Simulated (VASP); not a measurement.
# ZnSe4 (P6mm) in VASP: single point with PBE

Aim: the single point of ZnSe4 with PBE.

All numbers are computed with VASP 6.6.1; they aren't measurements. Logs are shortened: lines on timing, memory, paths and dates and some standing lists are left out, and cuts for length are marked.

**1. The cell of the first run**

Symmetry: P6mm, No. 183, hexagonal system. The conventional cell has a = 4.893 Å, b = 4.893 Å, c = 5.854 Å, α = 90.00°, β = 90.00°, γ = 120.00°. Within 3.7 Å of Zn (site symmetry 6mm) lie 6 Se at 2.83 Å. Se (site symmetry 3m) has 5 Se at 2.82 to 2.97 Å and 3 Zn at 2.83 Å within 3.7 Å. Se (site symmetry 3m) has 5 Se at 2.82 to 2.97 Å within 3.7 Å.

The cell was generated, and may not be a known phase.

**2. Single point, PBE**

INCAR

```
  PREC = Accurate
  ENCUT = 500
  EDIFF = 1E-6
  ISMEAR = 0
  SIGMA = 0.2
  LREAL = False
  LASPH = True
  NELM = 120
  ALGO = Normal
  ISIF = 2
  LWAVE = False
  LCHARG = False
  GGA = PE
  NBANDS = 26
  GGA_COMPAT = False
```

KPOINTS

```
Automatic mesh
0
Gamma
  4 4 3
```

POSCAR

```
ZnSe4
1.0
    4.8926087492      0.0000000027      0.0000000000
   -2.4463043769      4.2371234662      0.0000000000
    0.0000000000      0.0000000000      5.8540991032
Zn Se
1 4
Direct
    0.0000000000      0.0000000000      0.2930077888
    0.3333333333      0.6666666667      0.2768282368
    0.6666666667      0.3333333333      0.2768282368
    0.3333333333      0.6666666667      0.7833245338
    0.6666666667      0.3333333333      0.7833245338
```

Potentials or basis: VASP PAW PBE potentials, release 64 (Zn, Se).

Launch:

```sh
> cat potpaw_PBE.64/Zn/POTCAR potpaw_PBE.64/Se/POTCAR > POTCAR
> mpirun -np 1 vasp_std > vasp.out
```

OUTCAR:

```text
PREC = Accurate
   ENCUT = 500
   EDIFF = 1E-6
   ISMEAR = 0
   LREAL = False
   LASPH = True
   NELM = 120
   ISIF = 2
   GGA = PE

 ion  position               nearest neighbor table
   1  0.000  0.000  0.293-   2 2.83   3 2.83   2 2.83   3 2.83   3 2.83   2 2.83
   2  0.333  0.667  0.277-   1 2.83   1 2.83   1 2.83
   3  0.667  0.333  0.277-   1 2.83   1 2.83   1 2.83
   4  0.333  0.667  0.783-
   5  0.667  0.333  0.783-

  LATTYP: Found a hexagonal cell.
 ALAT       =     4.8926087492
 C/A-ratio  =     1.1965189541

  Lattice vectors:

 A1 = (   4.8926087492,   0.0000000027,   0.0000000000)
 A2 = (  -2.4463043769,   4.2371234662,   0.0000000000)
 A3 = (   0.0000000000,   0.0000000000,   5.8540991032)

Analysis of symmetry for initial positions (statically):
=====================================================================
 Subroutine PRICEL returns:
 Original cell was already a primitive cell.

 Routine SETGRP: Setting up the symmetry group for a
 hexagonal supercell.

 Subroutine GETGRP returns: Found 12 space group operations
 (whereof 12 operations were pure point group operations)
 out of a pool of 24 trial point group operations.

The static configuration has the point symmetry C_6v.

Analysis of symmetry for dynamics (positions and initial velocities):
=====================================================================
 Subroutine PRICEL returns:
 Original cell was already a primitive cell.

 Routine SETGRP: Setting up the symmetry group for a
 hexagonal supercell.

 Subroutine GETGRP returns: Found 12 space group operations
 (whereof 12 operations were pure point group operations)
 out of a pool of 24 trial point group operations.

The dynamic configuration has the point symmetry C_6v.

 Subroutine INISYM returns: Found 12 space group operations
 (whereof 12 operations are pure point group operations),
 and found     1 'primitive' translations

----------------------------------------------------------------------------------------

                                     Primitive cell

  volume of cell :     121.3589

  direct lattice vectors                    reciprocal lattice vectors
     4.892608749  0.000000003  0.000000000     0.204389938  0.118004586  0.000000000
    -2.446304377  4.237123466  0.000000000    -0.000000000  0.236009172  0.000000000
     0.000000000  0.000000000  5.854099103     0.000000000  0.000000000  0.170820477

  length of vectors
     4.892608749  4.892608749  5.854099103     0.236009172  0.236009172  0.170820477

  position of ions in fractional coordinates (direct lattice)
     0.000000000  0.000000000  0.293007789
     0.333333333  0.666666667  0.276828237
     0.666666667  0.333333333  0.276828237
     0.333333333  0.666666667  0.783324534
     0.666666667  0.333333333  0.783324534

  ion indices of the primitive-cell ions
   primitive index   ion index
                 1           1
                 2           2
                 3           3
                 4           4
                 5           5

----------------------------------------------------------------------------------------

 KPOINTS: Automatic mesh

Automatic generation of k-mesh.
 Grid dimensions read from file:
 generate k-points for:    4    4    3

 Generating k-lattice:

  Cartesian coordinates                     Fractional coordinates (reciprocal lattice)
     0.051097485  0.029501146  0.000000000     0.250000000  0.000000000  0.000000000
    -0.000000000  0.059002293  0.000000000     0.000000000  0.250000000  0.000000000
     0.000000000  0.000000000  0.056940159     0.000000000  0.000000000  0.333333333

  Length of vectors
     0.059002293  0.059002293  0.056940159

  Shift w.r.t. Gamma in fractional coordinates (k-lattice)
     0.000000000  0.000000000  0.000000000

 Subroutine IBZKPT returns following result:
 ===========================================

 Found      8 irreducible k-points:

 Following reciprocal coordinates:
            Coordinates               Weight
  0.000000  0.000000  0.000000      1.000000
  0.250000  0.000000  0.000000      6.000000
  0.500000  0.000000  0.000000      3.000000
  0.250000  0.250000  0.000000      6.000000
  0.000000  0.000000  0.333333      2.000000
  0.250000  0.000000  0.333333     12.000000
  0.500000  0.000000  0.333333      6.000000
  0.250000  0.250000  0.333333     12.000000
   k-points           NKPTS =      8   k-points in BZ     NKDIM =      8   number of bands    NBANDS=     26
   number of dos      NEDOS =    301   number of ions     NIONS =      5
   total plane-waves  NPLWV =  62208
   dimension x,y,z NGX =    36 NGY =   36 NGZ =   48
   dimension x,y,z NGXF=    72 NGYF=   72 NGZF=   96
   ions per type =               1   4
   NGX,Y,Z   is equivalent  to a cutoff of  12.23, 12.23, 13.63 a.u.
   NGXF,Y,Z  is equivalent  to a cutoff of  24.46, 24.46, 27.26 a.u.
 SYSTEM =  unknown system
   PREC   = accura    normal or accurate (medium, high low for compatibility)
   ISTART =      0    job   : 0-new  1-cont  2-samecut
   ICHARG =      2    charge: 1-file 2-atom 10-const
   ISPIN  =      1    spin polarized calculation?
   LNONCOLLINEAR =      F non collinear calculations
   LSORBIT =      F    spin-orbit coupling
   LASPH  =      T    aspherical Exc in radial PAW
   ENCUT  =  500.0 eV  36.75 Ry    6.06 a.u.   8.92  8.92 10.67*2*pi/ulx,y,z
   NELM   =    120;   NELMIN=  2; NELMDL= -5     # of ELM steps
   EDIFF  = 0.1E-05   stopping-criterion for ELM
   LREAL  =      F    real-space projection
   EDIFFG = 0.1E-04   stopping-criterion for IOM
   NSW    =      0    number of steps for IOM
   IBRION =     -1    ionic relax: 0-MD 1-quasi-New 2-CG
   NFREE  =      0    steps in history (QN), initial steepest desc. (CG)
   ISIF   =      2    stress and relaxation
   ISYM   =      2    0-nonsym 1-usesym 2-fastsym
   POTIM  = 0.5000    time-step for ionic-motion
   TEBEG  =    0.0;   TEEND  =   0.0 temperature during run
   PSTRESS=    0.0 pullay stress
   NELECT =      36.0000    total number of electrons
   NUPDOWN=      -1.0000    fix difference up-down
   EMIN   =  10.00;   EMAX   =-10.00  energy-range for DOS
   EFERMI =   0.00;   METHOD = LEGACY
   ISMEAR =     0;   SIGMA  =   0.20  broadening in eV -4-tet -1-fermi 0-gaus
   EFERMI_NEDOS =   21; number of points for ismear=-14 and -15
   IALGO  =     38    algorithm
   IMIX   =      4    mixing-type and parameters
     AMIX     =   0.40;   BMIX     =  1.00
     AMIX_MAG =   1.60;   BMIX_MAG =  1.00
  volume/ion in A,a.u.               =      24.27       163.79
  Fermi-wavevector in a.u.,A,eV,Ry     =   1.091822  2.063244 16.219164  1.192075
  Thomas-Fermi vector in A             =   2.228075
   LORBIT       =      0    0 simple, 1 ext, 2 COOP (PROOUT), +10 PAW based schemes
   GGA     = PE    functional components
   LHFCALC =     F    Hartree Fock is set to
   AEXX    =    0.0000 exact exchange contribution
   IVDW    =     0    specifies the selected vdW correction
   LEPSILON=     F    determine dielectric tensor
   LRPA    =     F    only Hartree local field effects (RPA)
 non-spin polarized calculation
 Gauss-broadening in eV      SIGMA  =   0.20
  energy-cutoff  :      500.00
  volume of cell :      121.36
 maximum number of plane-waves:      3101
 NGX is ok and might be reduce to    36

 number of electron      36.0000009 magnetization

 Free energy of the ion-electron system (eV)
  ---------------------------------------------------
  ext. energy  EPLUGINS =         0.00000000
  ---------------------------------------------------
  free energy    TOTEN  =       -13.38243153 eV

  energy without entropy =      -13.31892852  energy(sigma->0) =      -13.35068002

 E-fermi :   3.3799     XC(G=0):  -9.4145

 val. band max:        3.2475543648   @ k =   0.0000   0.0000   0.3333
 cond. band min:       3.3936976621   @ k =   0.5000   0.0000   0.3333
 fundamental gap:      0.1461432973
 Fermi energy:         3.3798655287

 k-point     1 :       0.0000    0.0000    0.0000
  band No.  band energies     occupation
      1     -12.1495      2.00000
      2     -10.2875      2.00000
      3      -8.7870      2.00000
      4      -7.0421      2.00000
      5      -4.1793      2.00000
      6      -4.1793      2.00000
[... 18 lines left out ...]
     25       8.8183      0.00000
     26       9.4327      0.00000

 k-point     2 :       0.2500    0.0000    0.0000
  band No.  band energies     occupation
      1     -11.8252      2.00000
      2      -9.9833      2.00000
      3      -9.4304      2.00000
      4      -7.6709      2.00000
      5      -4.0768      2.00000
      6      -3.9322      2.00000
[... 18 lines left out ...]
     25       8.9144      0.00000
     26       9.8010      0.00000

 k-point     3 :       0.5000    0.0000    0.0000
  band No.  band energies     occupation
      1     -11.2421      2.00000
      2     -10.2764      2.00000
      3      -9.4367      2.00000
      4      -8.4825      2.00000
      5      -4.0170      2.00000
      6      -3.9524      2.00000
[... 18 lines left out ...]
     25       8.4211      0.00000
     26       9.7408      0.00000

 k-point     4 :       0.2500    0.2500    0.0000
  band No.  band energies     occupation
      1     -11.2624      2.00000
      2     -10.2377      2.00000
      3      -9.4500      2.00000
      4      -8.4564      2.00000
      5      -4.1450      2.00000
      6      -3.9411      2.00000
[... 18 lines left out ...]
     25       9.5124      0.00000
     26       9.6425      0.00000

 k-point     5 :       0.0000    0.0000    0.3333
  band No.  band energies     occupation
      1     -11.8853      2.00000
      2     -10.7674      2.00000
      3      -8.4923      2.00000
      4      -7.5529      2.00000
      5      -4.1714      2.00000
      6      -4.1714      2.00000
[... 18 lines left out ...]
     25      10.1803      0.00000
     26      11.3583      0.00000

 k-point     6 :       0.2500    0.0000    0.3333
  band No.  band energies     occupation
      1     -11.5567      2.00000
      2     -10.4670      2.00000
      3      -9.1465      2.00000
      4      -8.1659      2.00000
      5      -4.0701      2.00000
      6      -3.9201      2.00000
[... 18 lines left out ...]
     25       9.4444      0.00000
     26      10.2845      0.00000

 k-point     7 :       0.5000    0.0000    0.3333
  band No.  band energies     occupation
      1     -10.9646      2.00000
      2     -10.0027      2.00000
      3      -9.9289      2.00000
      4      -8.9663      2.00000
      5      -4.0173      2.00000
      6      -3.9282      2.00000
[... 18 lines left out ...]
     25       9.1112      0.00000
     26       9.8170      0.00000

 k-point     8 :       0.2500    0.2500    0.3333
  band No.  band energies     occupation
      1     -10.9875      2.00000
      2      -9.9588      2.00000
      3      -9.9391      2.00000
      4      -8.9468      2.00000
      5      -4.1312      2.00000
      6      -3.9326      2.00000
[... 18 lines left out ...]
     25       9.4020      0.00000
     26      10.1381      0.00000

------------------------ aborting loop because EDIFF is reached ----------------------------------------

  FORCE on cell =-STRESS in cart. coord.  units (eV):
  Direction    XX          YY          ZZ          XY          YZ          ZX
  --------------------------------------------------------------------------------------
  -------------------------------------------------------------------------------------
  Total       -0.4319637     -0.4319637      0.2139072     -0.0000000     -0.0000000      0.0000000
  in kB       -5.7027739     -5.7027739      2.8239971     -0.0000000     -0.0000000      0.0000000
  external PRESSURE =      -2.8605169 kB  Pullay stress =       0.0000000 kB

 VOLUME and BASIS-vectors are now :
 -----------------------------------------------------------------------------
  energy-cutoff  :      500.00
  volume of cell :      121.36
      direct lattice vectors                 reciprocal lattice vectors
     4.892608749  0.000000003  0.000000000     0.204389938  0.118004586  0.000000000
    -2.446304377  4.237123466  0.000000000    -0.000000000  0.236009172  0.000000000
     0.000000000  0.000000000  5.854099103     0.000000000  0.000000000  0.170820477

 POSITION                                       TOTAL-FORCE (eV/Angst)
 -----------------------------------------------------------------------------------
      0.00000      0.00000      1.71530         0.000000      0.000000     -0.044198
     -0.00000      2.82475      1.62058         0.000000      0.000000      0.048824
      2.44630      1.41237      1.62058        -0.000000     -0.000000      0.048824
     -0.00000      2.82475      4.58566        -0.000000      0.000000     -0.026725
      2.44630      1.41237      4.58566        -0.000000      0.000000     -0.026725
 -----------------------------------------------------------------------------------
    total drift:                               -0.000000     -0.000000     -0.000150

  FREE ENERGIE OF THE ION-ELECTRON SYSTEM (eV)
  ---------------------------------------------------
  free  energy   TOTEN  =       -13.3824315326 eV

  energy  without entropy=      -13.3189285173  energy(sigma->0) =      -13.35068002
```

It took 20 s on 1 thread of Intel Xeon 8481C, shared host; peak memory 0.24 GiB.

Results:

* Free energy: -13.3824 eV
* Pressure: -0.3 GPa
* Largest force: 0.049 eV/Å
* Band gap on the k mesh: zero (bands 18 and 19 overlap by 2.15 eV)

Forces on the atoms (eV/Å):
```
Zn   0.000  0.000 -0.044
Se   0.000  0.000  0.049
Se   0.000  0.000  0.049
Se   0.000  0.000 -0.027
Se   0.000  0.000 -0.027
```

Stress tensor (GPa, compression positive):
```
-0.57  0.00  0.00
 0.00 -0.57  0.00
 0.00  0.00  0.28
```

Caveat: the k points lie up to 0.37 Å⁻¹ apart, too coarse for converged energies and pressures of a metal.

The gap in the log of VASP goes by the Fermi energy; the results here count the filled bands.